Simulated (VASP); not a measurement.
# SnO (P4/nmm) in VASP: notebook

The runs below take SnO through single point, relaxation of shape and atoms at fixed volume, with PBE.

Everything below comes from runs of VASP 6.6.1. Logs are shortened: lines on timing, memory, paths and dates and some standing lists are left out, and cuts for length are marked.

### Step 1. The cell of the first run

It takes space group P4/nmm (No. 129, tetragonal). Conventional cell: a = 3.855 Å, b = 3.855 Å, c = 4.948 Å, α = 90.00°, β = 90.00°, γ = 90.00°. Within 3.0 Å of Sn (site symmetry 4mm) lie 4 O at 2.25 Å. Within 3.0 Å of O (site symmetry -4m2) lie 4 Sn at 2.25 Å and 4 O at 2.73 Å.

### Step 2. Single point, PBE (18.38 Å³/atom)

File INCAR:

```
ALGO = Normal ; EDIFF = 1E-6
ENCUT = 1340 ; GGA = PE
GGA_COMPAT = F ; ISIF = 2
ISMEAR = 0 ; LASPH = T
LCHARG = F ; LREAL = F
LWAVE = F ; NBANDS = 28
NELM = 120 ; PREC = Accurate
SIGMA = 0.02
```

File KPOINTS:

```
k-points
0
Gamma
  10 10 8
```

File POSCAR:

```
SnO
1.0
    3.8548156081      0.0000000000      0.0000000000
    0.0000000000      3.8548156081      0.0000000000
    0.0000000000      0.0000000000      4.9478682470
Sn O
2 2
Direct
    0.5000000000      0.0000000000      0.2343408459
    0.0000000000      0.5000000000      0.7656591541
    0.0000000000      0.0000000000      0.0000000000
    0.5000000000      0.5000000000      0.0000000000
```

Potentials or basis: VASP PAW PBE potentials, release 64 (Sn_d, O_h).

Run with:

```console
$ cat potpaw_PBE.64/Sn_d/POTCAR potpaw_PBE.64/O_h/POTCAR > POTCAR
$ mpirun -np 1 vasp_std > vasp.out
```

OUTCAR:

```text
EDIFF = 1E-6
   ENCUT = 1340
   GGA = PE
   ISIF = 2
   ISMEAR = 0
   LASPH = T
   LREAL = F
   NELM = 120
   PREC = Accurate

 ion  position               nearest neighbor table
   1  0.500  0.000  0.234-   3 2.25   4 2.25   4 2.25   3 2.25   2 3.58   2 3.58   2 3.58   2 3.58

   2  0.000  0.500  0.766-   3 2.25   4 2.25   3 2.25   4 2.25   1 3.58   1 3.58   1 3.58   1 3.58

   3  0.000  0.000  0.000-   1 2.25   2 2.25   2 2.25   1 2.25
   4  0.500  0.500  0.000-   1 2.25   2 2.25   1 2.25   2 2.25

  LATTYP: Found a simple tetragonal cell.
 ALAT       =     3.8548156081
 C/A-ratio  =     1.2835551035

  Lattice vectors:

 A1 = (   3.8548156081,   0.0000000000,   0.0000000000)
 A2 = (   0.0000000000,   3.8548156081,   0.0000000000)
 A3 = (   0.0000000000,   0.0000000000,   4.9478682470)

Analysis of symmetry for initial positions (statically):
=====================================================================
 Subroutine PRICEL returns:
 Original cell was already a primitive cell.

 Routine SETGRP: Setting up the symmetry group for a
 simple tetragonal supercell.

 Subroutine GETGRP returns: Found 16 space group operations
 (whereof  8 operations were pure point group operations)
 out of a pool of 16 trial point group operations.

The static configuration has the point symmetry D_2d.
 The point group associated with its full space group is D_4h.

Analysis of symmetry for dynamics (positions and initial velocities):
=====================================================================
 Subroutine PRICEL returns:
 Original cell was already a primitive cell.

 Routine SETGRP: Setting up the symmetry group for a
 simple tetragonal supercell.

 Subroutine GETGRP returns: Found 16 space group operations
 (whereof  8 operations were pure point group operations)
 out of a pool of 16 trial point group operations.

The dynamic configuration has the point symmetry D_2d.
 The point group associated with its full space group is D_4h.

 Subroutine INISYM returns: Found 16 space group operations
 (whereof  8 operations are pure point group operations),
 and found     1 'primitive' translations

----------------------------------------------------------------------------------------

                                     Primitive cell

  volume of cell :      73.5234

  direct lattice vectors                    reciprocal lattice vectors
     3.854815608  0.000000000  0.000000000     0.259415781  0.000000000  0.000000000
     0.000000000  3.854815608  0.000000000     0.000000000  0.259415781  0.000000000
     0.000000000  0.000000000  4.947868247     0.000000000  0.000000000  0.202107241

  length of vectors
     3.854815608  3.854815608  4.947868247     0.259415781  0.259415781  0.202107241

  position of ions in fractional coordinates (direct lattice)
     0.500000000  0.000000000  0.234340846
     0.000000000  0.500000000  0.765659154
     0.000000000  0.000000000  0.000000000
     0.500000000  0.500000000  0.000000000

  ion indices of the primitive-cell ions
   primitive index   ion index
                 1           1
                 2           2
                 3           3
                 4           4

----------------------------------------------------------------------------------------

 KPOINTS: k-points

Automatic generation of k-mesh.
 Grid dimensions read from file:
 generate k-points for:   10   10    8

 Generating k-lattice:

  Cartesian coordinates                     Fractional coordinates (reciprocal lattice)
     0.025941578  0.000000000  0.000000000     0.100000000  0.000000000  0.000000000
     0.000000000  0.025941578  0.000000000     0.000000000  0.100000000  0.000000000
     0.000000000  0.000000000  0.025263405     0.000000000  0.000000000  0.125000000

  Length of vectors
     0.025941578  0.025941578  0.025263405

  Shift w.r.t. Gamma in fractional coordinates (k-lattice)
     0.000000000  0.000000000  0.000000000

 Subroutine IBZKPT returns following result:
 ===========================================

 Found    105 irreducible k-points:

 Following reciprocal coordinates:
            Coordinates               Weight
  0.000000  0.000000  0.000000      1.000000
  0.100000  0.000000  0.000000      4.000000
  0.200000  0.000000  0.000000      4.000000
  0.300000  0.000000  0.000000      4.000000
  0.400000  0.000000  0.000000      4.000000
  0.500000  0.000000  0.000000      2.000000
[... 16 lines left out ...]
  0.100000  0.000000  0.125000      8.000000
  0.200000  0.000000  0.125000      8.000000
 [... further k-points ...]
   k-points           NKPTS =    105   k-points in BZ     NKDIM =    105   number of bands    NBANDS=     28
   number of dos      NEDOS =    301   number of ions     NIONS =      4
   total plane-waves  NPLWV = 138240
   dimension x,y,z NGX =    48 NGY =   48 NGZ =   60
   dimension x,y,z NGXF=    96 NGYF=   96 NGZF=  120
   ions per type =               2   2
   NGX,Y,Z   is equivalent  to a cutoff of  20.70, 20.70, 20.16 a.u.
   NGXF,Y,Z  is equivalent  to a cutoff of  41.40, 41.40, 40.32 a.u.
 SYSTEM =  unknown system
   PREC   = accura    normal or accurate (medium, high low for compatibility)
   ISTART =      0    job   : 0-new  1-cont  2-samecut
   ICHARG =      2    charge: 1-file 2-atom 10-const
   ISPIN  =      1    spin polarized calculation?
   LNONCOLLINEAR =      F non collinear calculations
   LSORBIT =      F    spin-orbit coupling
   LASPH  =      T    aspherical Exc in radial PAW
   ENCUT  = 1340.0 eV  98.49 Ry    9.92 a.u.  11.51 11.51 14.77*2*pi/ulx,y,z
   NELM   =    120;   NELMIN=  2; NELMDL= -5     # of ELM steps
   EDIFF  = 0.1E-05   stopping-criterion for ELM
   LREAL  =      F    real-space projection
   EDIFFG = 0.1E-04   stopping-criterion for IOM
   NSW    =      0    number of steps for IOM
   IBRION =     -1    ionic relax: 0-MD 1-quasi-New 2-CG
   NFREE  =      0    steps in history (QN), initial steepest desc. (CG)
   ISIF   =      2    stress and relaxation
   ISYM   =      2    0-nonsym 1-usesym 2-fastsym
   POTIM  = 0.5000    time-step for ionic-motion
   TEBEG  =    0.0;   TEEND  =   0.0 temperature during run
   PSTRESS=    0.0 pullay stress
   NELECT =      40.0000    total number of electrons
   NUPDOWN=      -1.0000    fix difference up-down
   EMIN   =  10.00;   EMAX   =-10.00  energy-range for DOS
   EFERMI =   0.00;   METHOD = LEGACY
   ISMEAR =     0;   SIGMA  =   0.02  broadening in eV -4-tet -1-fermi 0-gaus
   EFERMI_NEDOS =   21; number of points for ismear=-14 and -15
   IALGO  =     38    algorithm
   IMIX   =      4    mixing-type and parameters
     AMIX     =   0.40;   BMIX     =  1.00
     AMIX_MAG =   1.60;   BMIX_MAG =  1.00
  volume/ion in A,a.u.               =      18.38       124.04
  Fermi-wavevector in a.u.,A,eV,Ry     =   1.336451  2.525526 24.301384  1.786101
  Thomas-Fermi vector in A             =   2.465077
   LORBIT       =      0    0 simple, 1 ext, 2 COOP (PROOUT), +10 PAW based schemes
   GGA     = PE    functional components
   LHFCALC =     F    Hartree Fock is set to
   AEXX    =    0.0000 exact exchange contribution
   IVDW    =     0    specifies the selected vdW correction
   LEPSILON=     F    determine dielectric tensor
   LRPA    =     F    only Hartree local field effects (RPA)
 non-spin polarized calculation
 Gauss-broadening in eV      SIGMA  =   0.02
  energy-cutoff  :     1340.00
  volume of cell :       73.52
 maximum number of plane-waves:      8226
 NGX is ok and might be reduce to    48

 number of electron      40.0000003 magnetization

 Free energy of the ion-electron system (eV)
  ---------------------------------------------------
  ext. energy  EPLUGINS =         0.00000000
  ---------------------------------------------------
  free energy    TOTEN  =       -22.73559945 eV

  energy without entropy =      -22.73559945  energy(sigma->0) =      -22.73559945

 E-fermi :   6.8932     XC(G=0): -10.0003

 val. band max:        6.7173695177   @ k =   0.1000   0.0000   0.0000
 cond. band min:       7.0222688771   @ k =   0.5000   0.5000   0.0000
 fundamental gap:      0.3048993595
 Fermi energy:         6.8931747357

 k-point     1 :       0.0000    0.0000    0.0000
  band No.  band energies     occupation
      1     -15.1022      2.00000
      2     -14.7250      2.00000
      3     -14.7238      2.00000
      4     -14.7238      2.00000
      5     -14.6909      2.00000
      6     -14.6780      2.00000
[... 20 lines left out ...]
     27      13.5441      0.00000
     28      14.0254      0.00000

 k-point     2 :       0.1000    0.0000    0.0000
  band No.  band energies     occupation
      1     -15.0968      2.00000
      2     -14.7237      2.00000
      3     -14.7221      2.00000
      4     -14.7219      2.00000
      5     -14.6917      2.00000
      6     -14.6749      2.00000
[... 20 lines left out ...]
     27      13.7144      0.00000
     28      14.7831      0.00000

 k-point     3 :       0.2000    0.0000    0.0000
  band No.  band energies     occupation
      1     -15.0816      2.00000
      2     -14.7533      2.00000
      3     -14.7170      2.00000
      4     -14.7169      2.00000
      5     -14.6944      2.00000
      6     -14.6939      2.00000
[... 20 lines left out ...]
     27      13.9093      0.00000
     28      16.2927      0.00000

 k-point     4 :       0.3000    0.0000    0.0000
  band No.  band energies     occupation
      1     -15.0575      2.00000
      2     -14.8338      2.00000
      3     -14.7102      2.00000
      4     -14.7087      2.00000
      5     -14.6966      2.00000
      6     -14.6903      2.00000
[... 578 lines left out ...]
     27      13.4758      0.00000
     28      14.1399      0.00000

 k-point    23 :       0.1000    0.0000    0.1250
  band No.  band energies     occupation
      1     -15.0952      2.00000
      2     -14.7266      2.00000
      3     -14.7199      2.00000
      4     -14.7186      2.00000
      5     -14.6900      2.00000
      6     -14.6737      2.00000
[... 20 lines left out ...]
     27      13.7067      0.00000
     28      14.8396      0.00000

 k-point    24 :       0.2000    0.0000    0.1250
  band No.  band energies     occupation
      1     -15.0806      2.00000
      2     -14.7578      2.00000
      3     -14.7174      2.00000
      4     -14.7131      2.00000
      5     -14.6954      2.00000
      6     -14.6915      2.00000
[... 20 lines left out ...]
     27      14.0123      0.00000
     28      16.2756      0.00000

 [... further k-points ...]
[... 5 lines left out ...]
  --------------------------------------------------------------------------------------
  -------------------------------------------------------------------------------------
  Total        0.4270214      0.4270214      0.3875283      0.0000000      0.0000000      0.0000000
  in kB        9.3053956      9.3053956      8.4447868      0.0000000      0.0000000      0.0000000
  external PRESSURE =       9.0185260 kB  Pullay stress =       0.0000000 kB

 VOLUME and BASIS-vectors are now :
 -----------------------------------------------------------------------------
  energy-cutoff  :     1340.00
  volume of cell :       73.52
      direct lattice vectors                 reciprocal lattice vectors
     3.854815608  0.000000000  0.000000000     0.259415781  0.000000000  0.000000000
     0.000000000  3.854815608  0.000000000     0.000000000  0.259415781  0.000000000
     0.000000000  0.000000000  4.947868247     0.000000000  0.000000000  0.202107241

 POSITION                                       TOTAL-FORCE (eV/Angst)
 -----------------------------------------------------------------------------------
      1.92741      0.00000      1.15949        -0.000000     -0.000000      0.070597
      0.00000      1.92741      3.78838        -0.000000      0.000000     -0.070597
      0.00000      0.00000      0.00000        -0.000000     -0.000000      0.000000
      1.92741      1.92741      0.00000         0.000000     -0.000000      0.000000
 -----------------------------------------------------------------------------------
    total drift:                                0.000000      0.000000      0.000000

  FREE ENERGIE OF THE ION-ELECTRON SYSTEM (eV)
  ---------------------------------------------------
  free  energy   TOTEN  =       -22.7355994489 eV

  energy  without entropy=      -22.7355994489  energy(sigma->0) =      -22.73559945
```

It took 8 min on 1 thread of Intel Xeon 6975P-C (Granite Rapids), shared host; peak memory 0.87 GiB.

Results:

* Free energy: -22.7356 eV
* Pressure: 0.9 GPa
* Largest force: 0.071 eV/Å
* Band gap on the k mesh: 0.30 eV (least direct gap 1.99 eV)

Forces on the atoms (eV/Å):
```
Sn   0.000  0.000  0.071
Sn   0.000  0.000 -0.071
O    0.000  0.000  0.000
O    0.000  0.000  0.000
```

Stress tensor (GPa, compression positive):
```
0.93 0.00 0.00
0.00 0.93 0.00
0.00 0.00 0.84
```

Caveat: semilocal functionals underestimate gaps, and a narrow one can read as zero; spin-orbit coupling is left out, which moves the levels of the heavy elements. A k mesh can miss the band edges.

### Step 3. Relaxation of shape and atoms at fixed volume, PBE (17.81 Å³/atom)

This run uses another cell than the first one, of 17.81 Å³/atom.

File INCAR:

```
SYSTEM = SnO
  PREC = Accurate
  ENCUT = 600
  EDIFF = 1E-6
  ISMEAR = 0
  SIGMA = 0.02
  LREAL = .False.
  LASPH = .True.
  NELM = 80
  ALGO = Normal
  ISIF = 4
  LWAVE = .False.
  LCHARG = .False.
  GGA = PE
  IBRION = 2
  NSW = 50
  EDIFFG = -0.01
```

File KPOINTS:

```
Automatic mesh
0
Gamma
  10 10 8
  0 0 0
```

File POSCAR:

```
SnO
1.0
    3.8146583586      0.0000000000      0.0000000000
    0.0000000000      3.8146583586      0.0000000000
    0.0000000000      0.0000000000      4.8963242044
Sn O
2 2
Direct
    0.5000000000      0.0000000000      0.2343408459
    0.0000000000      0.5000000000      0.7656591541
    0.0000000000      0.0000000000      0.0000000000
    0.5000000000      0.5000000000      0.0000000000
```

Potentials or basis: VASP PAW PBE potentials, release 64 (Sn_d, O).

Run with:

```console
$ cat potpaw_PBE.64/Sn_d/POTCAR potpaw_PBE.64/O/POTCAR > POTCAR
$ mpirun -np 1 vasp_std > vasp.out
```

It took 7.6 min on 1 thread of Intel Xeon Platinum 8259CL at 2.50GHz (Skylake/Cascade Lake), shared host; peak memory 0.32 GiB.

Results (log left out):

```yaml
Free_energy: -22.7085 eV
Energy_gained_by_relaxing: 4.9 meV/atom
Ionic_steps: 5
Pressure_after_relaxing: 1.5 GPa
Largest_force_after_relaxing: 0.006 eV/Å
Band_gap_on_the_k_mesh: 0.09 eV (least direct gap 1.93 eV)
```

Forces on the atoms (eV/Å):
```
Sn   0.000  0.000  0.006
Sn   0.000  0.000 -0.006
O    0.000  0.000  0.000
O    0.000  0.000  0.000
```

The path:
```csv
step,energy change (eV),largest force (eV/Å),pressure (GPa),volume (Å³)
1,0.0000,0.5087,3.87,71.25
2,-0.0152,0.0602,2.27,71.25
3,-0.0157,0.0349,1.97,71.25
4,-0.0182,0.0178,1.78,71.25
5,-0.0195,0.0060,1.53,71.25
```

Final structure:
```
Sn O
1.0
     3.84666    0.00000    0.00000
     0.00000    3.84666    0.00000
     0.00000    0.00000    4.81519
Sn O
2 2
Cartesian
  1.9233 0.0000 1.1607
  0.0000 1.9233 3.6545
  0.0000 0.0000 0.0000
  1.9233 1.9233 4.8152
```

Levels at points of the mesh, in eV from the valence-band top:
| k point | band 17 | band 18 | band 19 | band 20 | band 21 | band 22 | band 23 | band 24 |
| --- | --- | --- | --- | --- | --- | --- | --- | --- |
| (0.00, 0.00, 0.00) | -3.28 | -2.99 | -2.99 | 0.00 | 2.11 | 4.57 | 4.59 | 4.59 |
| (0.50, 0.00, 0.00) | -4.62 | -4.62 | -2.60 | -2.60 | 3.24 | 3.24 | 5.81 | 5.81 |
| (0.50, 0.50, 0.00) | -2.35 | -2.35 | -1.83 | -1.83 | 0.09 | 0.09 | 4.55 | 4.55 |
| (0.00, 0.00, 0.50) | -3.09 | -3.01 | -3.01 | -2.04 | 1.73 | 2.91 | 2.91 | 3.61 |
| (0.50, 0.00, 0.50) | -4.58 | -4.58 | -1.64 | -1.64 | 2.65 | 2.65 | 5.32 | 5.32 |
| (0.50, 0.50, 0.50) | -2.66 | -2.66 | -2.35 | -2.35 | 2.39 | 2.39 | 4.13 | 4.13 |

Caveat: semilocal functionals underestimate gaps, and a narrow one can read as zero; spin-orbit coupling is left out, which moves the levels of the heavy elements. A k mesh can miss the band edges.
